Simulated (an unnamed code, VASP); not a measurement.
## Two plane-wave programs on Co

File INCAR:

```
SYSTEM = Co
PREC = Accurate ; ENCUT = 690
EDIFF = 1E-6 ; ISMEAR = -1
SIGMA = 0.05 ; LREAL = .False.
LASPH = .True. ; NELM = 200
ALGO = Normal ; ISIF = 2
LWAVE = .False. ; LCHARG = .False.
ISPIN = 2 ; MAGMOM = 2.5
LORBIT = 11 ; NUPDOWN = 2.5
LMAXMIX = 4 ; GGA = PE
NBANDS = 18 ; GGA_COMPAT = .False.
```

Contents of KPOINTS:

```
regular mesh
0
Gamma
  11 11 11
  0 0 0
```

POSCAR

```
Co
1.0
   -1.4145745000      1.3929095500      1.3921574700
    1.4429802800     -1.3751271500      1.4027808400
    1.4112696000      1.3718222500     -1.3743750600
Co
1
Direct
    0.0000000000      0.0000000000      0.0000000000
```

Contents of input.yaml:

```yaml
crystal:
  lattice:
    - [-1.4145745, 1.39290955, 1.39215747]
    - [1.44298028, -1.37512715, 1.40278084]
    - [1.4112696, 1.37182225, -1.37437506]
  atoms:
    - { symbol: Co, position: [0.0, 0.0, 0.0], spin: 2.5 }
hamiltonian:
  xc: pbe
  pseudopotentials: { kind: paw }
magnetization:
  spin_polarized: true
  initial_magnetization: 2.5
  spin_locking: { lock_magnetization: hard }
kpoints:
  mp_grid: { grid: [11, 11, 11] }
scf:
  occupations: { method: fermi_dirac, width: 0.05 }
  lower_state_search: "off"
output:
  forces: true
  stress: true
  eigenvalues: true
```

Alike in both runs: task single point; functional PBE; k mesh 11 × 11 × 11; occupations fermi-dirac, width 0.05 eV; collinear spin; fixed moment 2.5 μB.

|  | VASP | unnamed code |
| --- | --- | --- |
| version | VASP 6.6.1 | unnamed code |
| potentials or method | VASP PAW PBE potentials, release 64 (Co_sv) | unnamed-code PAW |
| plane-wave cutoff (eV) | 690 | 420 |
| valence electrons in the cell | 17 | 17 |

|  | VASP | unnamed code | unnamed code less VASP |
| --- | --- | --- | --- |
| pressure (GPa) | 16.6 | 17.9 | +1.25 |
| traceless stress, the component that is largest in VASP (GPa) | -3.22 | -3.23 | -0.003 |
| net moment per atom (μB) | 2.50 | 2.50 | 0.000 |
| size of the moment on the site where the two differ most (μB) | 2.37 | 2.42 | +0.047 |

Site moments also hang on the region over which each program counts them.

Cost of the runs:

- unnamed code: 7.9 s of wall time on 2 threads of an Arm Neoverse V2, started by `dft run input.yaml --threads 2 --pin off --max-ram 5632MiB --backend cpu --events-out ev --progress --plain --runs-dir out`.

Each run was timed once on a shared host, so it is rough. A time includes anything else that the run computed. The unnamed code was a development build. These times show the scale of the cost.
